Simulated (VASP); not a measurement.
# BP (F-43m) in VASP: notebook, part 2 of 2

VASP 6.6.1. Earlier steps stand in the parts before.

## 3. Single point, PBE

The input, INCAR:

```
SYSTEM = BP
PREC = Accurate
ENCUT = 500
EDIFF = 1E-6
ISMEAR = 0
SIGMA = 0.01
LREAL = .False.
LASPH = .True.
NELM = 120
ALGO = Normal
ISIF = 2
LWAVE = .False.
LCHARG = .True.
GGA = PE
LELF = .True.
LVHAR = .True.
NBANDS = 11
GGA_COMPAT = .False.
```

The input, KPOINTS:

```
Automatic mesh
0
Gamma
  9 9 9
  0 0 0
```

The input, POSCAR:

```
BP
1.0
    0.0000000000      2.2690000000      2.2690000000
    2.2690000000      0.0000000000      2.2690000000
    2.2690000000      2.2690000000      0.0000000000
B P
1 1
Direct
    0.0000000000      0.0000000000      0.0000000000
    0.7500000000      0.7500000000      0.7500000000
```

Potentials or basis: VASP PAW PBE potentials, release 64 (B, P).

Run with:

```console
> cat potpaw_PBE.64/B/POTCAR potpaw_PBE.64/P/POTCAR > POTCAR
> mpirun -np 1 vasp_std > vasp.out
```

OUTCAR:

```text
SYSTEM = BP
   PREC = Accurate
   ENCUT = 500
   EDIFF = 1E-6
   ISMEAR = 0
   LREAL = .False.
   LASPH = .True.
   NELM = 120
   ISIF = 2
   GGA = PE

 ion  position               nearest neighbor table
   1  0.000  0.000  0.000-   2 1.97   2 1.97   2 1.97   2 1.97
   2  0.750  0.750  0.750-   1 1.97   1 1.97   1 1.97   1 1.97

  LATTYP: Found a face centered cubic cell.
 ALAT       =     4.5380000000

  Lattice vectors:

 A1 = (   0.0000000000,   2.2690000000,   2.2690000000)
 A2 = (   2.2690000000,   0.0000000000,   2.2690000000)
 A3 = (   2.2690000000,   2.2690000000,   0.0000000000)

Analysis of symmetry for initial positions (statically):
=====================================================================
 Subroutine PRICEL returns:
 Original cell was already a primitive cell.

 Routine SETGRP: Setting up the symmetry group for a
 face centered cubic supercell.

 Subroutine GETGRP returns: Found 24 space group operations
 (whereof 24 operations were pure point group operations)
 out of a pool of 48 trial point group operations.

The static configuration has the point symmetry T_d .

Analysis of symmetry for dynamics (positions and initial velocities):
=====================================================================
 Subroutine PRICEL returns:
 Original cell was already a primitive cell.

 Routine SETGRP: Setting up the symmetry group for a
 face centered cubic supercell.

 Subroutine GETGRP returns: Found 24 space group operations
 (whereof 24 operations were pure point group operations)
 out of a pool of 48 trial point group operations.

The dynamic configuration has the point symmetry T_d .

 Subroutine INISYM returns: Found 24 space group operations
 (whereof 24 operations are pure point group operations),
 and found     1 'primitive' translations

----------------------------------------------------------------------------------------

                                     Primitive cell

  volume of cell :      23.3633

  direct lattice vectors                    reciprocal lattice vectors
[... 112 lines left out ...]
   GGA     = PE    functional components
   LHFCALC =     F    Hartree Fock is set to
   AEXX    =    0.0000 exact exchange contribution
   IVDW    =     0    specifies the selected vdW correction
   LEPSILON=     F    determine dielectric tensor
   LRPA    =     F    only Hartree local field effects (RPA)
 non-spin polarized calculation
 Gauss-broadening in eV      SIGMA  =   0.01
  energy-cutoff  :      500.00
  volume of cell :       23.36
 maximum number of plane-waves:       609
   NGX = 11   NGY = 11   NGZ = 11

 number of electron       8.0000000 magnetization

 Free energy of the ion-electron system (eV)
  ---------------------------------------------------
  ext. energy  EPLUGINS =         0.00000000
  ---------------------------------------------------
  free energy    TOTEN  =       -12.92966445 eV

  energy without entropy =      -12.92966445  energy(sigma->0) =      -12.92966445

 E-fermi :   7.5315     XC(G=0): -10.9071

 val. band max:        7.4332018419   @ k =   0.0000   0.0000   0.0000
 cond. band min:       8.6883362720   @ k =   0.4444   0.4444   0.0000
 fundamental gap:      1.2551344300
 Fermi energy:         7.5315232421

 k-point     1 :       0.0000    0.0000    0.0000
  band No.  band energies     occupation
      1      -8.0273      2.00000
      2       7.4332      2.00000
      3       7.4332      2.00000
      4       7.4332      2.00000
      5      10.8338      0.00000
      6      10.8338      0.00000
      7      10.8338      0.00000
      8      14.8075      0.00000
      9      18.9459      0.00000
     10      19.5617      0.00000
     11      19.5617      0.00000
[... 309 lines left out ...]
 k-point    24 :       0.4444    0.4444    0.0000
  band No.  band energies     occupation
      1      -3.6847      2.00000
      2      -0.5542      2.00000
      3       3.3888      2.00000
      4       3.3888      2.00000
      5       8.6883      0.00000
      6       9.3585      0.00000
      7      19.1630      0.00000
      8      19.1630      0.00000
      9      22.4622      0.00000
     10      23.8718      0.00000
     11      25.8659      0.00000

 [... further k-points ...]
[... 5 lines left out ...]
  --------------------------------------------------------------------------------------
  -------------------------------------------------------------------------------------
  Total        0.1316142      0.1316142      0.1316142      0.0000000      0.0000000     -0.0000000
  in kB        9.0256811      9.0256811      9.0256811      0.0000000      0.0000000     -0.0000000
  external PRESSURE =       9.0256811 kB  Pullay stress =       0.0000000 kB

 VOLUME and BASIS-vectors are now :
 -----------------------------------------------------------------------------
  energy-cutoff  :      500.00
  volume of cell :       23.36
      direct lattice vectors                 reciprocal lattice vectors
     0.000000000  2.269000000  2.269000000    -0.220361393  0.220361393  0.220361393
     2.269000000  0.000000000  2.269000000     0.220361393 -0.220361393  0.220361393
     2.269000000  2.269000000  0.000000000     0.220361393  0.220361393 -0.220361393

 POSITION                                       TOTAL-FORCE (eV/Angst)
 -----------------------------------------------------------------------------------
      0.00000      0.00000      0.00000         0.000000      0.000000     -0.000000
      3.40350      3.40350      3.40350        -0.000000     -0.000000      0.000000
 -----------------------------------------------------------------------------------
    total drift:                               -0.000000     -0.000000     -0.000000

  FREE ENERGIE OF THE ION-ELECTRON SYSTEM (eV)
  ---------------------------------------------------
  free  energy   TOTEN  =       -12.9296644471 eV

  energy  without entropy=      -12.9296644471  energy(sigma->0) =      -12.92966445
```

OSZICAR:

```text
N       E                     dE             d eps       ncg     rms          rms(c)
DAV:   1     0.937260288810E+01    0.93726E+01   -0.38968E+03   770   0.637E+02
DAV:   2    -0.130277942114E+02   -0.22400E+02   -0.21001E+02   985   0.110E+02
DAV:   3    -0.136350415287E+02   -0.60725E+00   -0.60599E+00  1010   0.158E+01
DAV:   4    -0.136373725218E+02   -0.23310E-02   -0.23308E-02   860   0.115E+00
DAV:   5    -0.136373857489E+02   -0.13227E-04   -0.13227E-04   946   0.843E-02    0.721E+00
DAV:   6    -0.130278369556E+02    0.60955E+00   -0.13907E+00   866   0.510E+00    0.388E+00
DAV:   7    -0.129369545303E+02    0.90882E-01   -0.23267E-01   958   0.240E+00    0.133E+00
DAV:   8    -0.129291326942E+02    0.78218E-02   -0.26569E-02   898   0.929E-01    0.194E-01
DAV:   9    -0.129294558551E+02   -0.32316E-03   -0.70417E-04   889   0.179E-01    0.124E-01
DAV:  10    -0.129296528693E+02   -0.19701E-03   -0.24848E-04   870   0.989E-02    0.284E-02
DAV:  11    -0.129296634640E+02   -0.10595E-04   -0.11471E-05   985   0.223E-02    0.335E-02
DAV:  12    -0.129296644471E+02   -0.98311E-06   -0.46090E-06   878   0.105E-02
   1 F= -.12929664E+02 E0= -.12929664E+02  d E =-.240994E-46
```

Run time: 5.5 s. Hardware: 1 thread of AMD EPYC 9R45 (Zen 5), shared host; peak memory 0.1 GiB.

What came out:

| Quantity | Value |
| --- | --- |
| Free energy | -12.9297 eV |
| Pressure | 0.9 GPa |
| Band gap on the k mesh | 1.26 eV (least direct gap 3.40 eV) |

Caveat: an odd mesh through Γ misses points on the zone boundary, where band edges can lie.
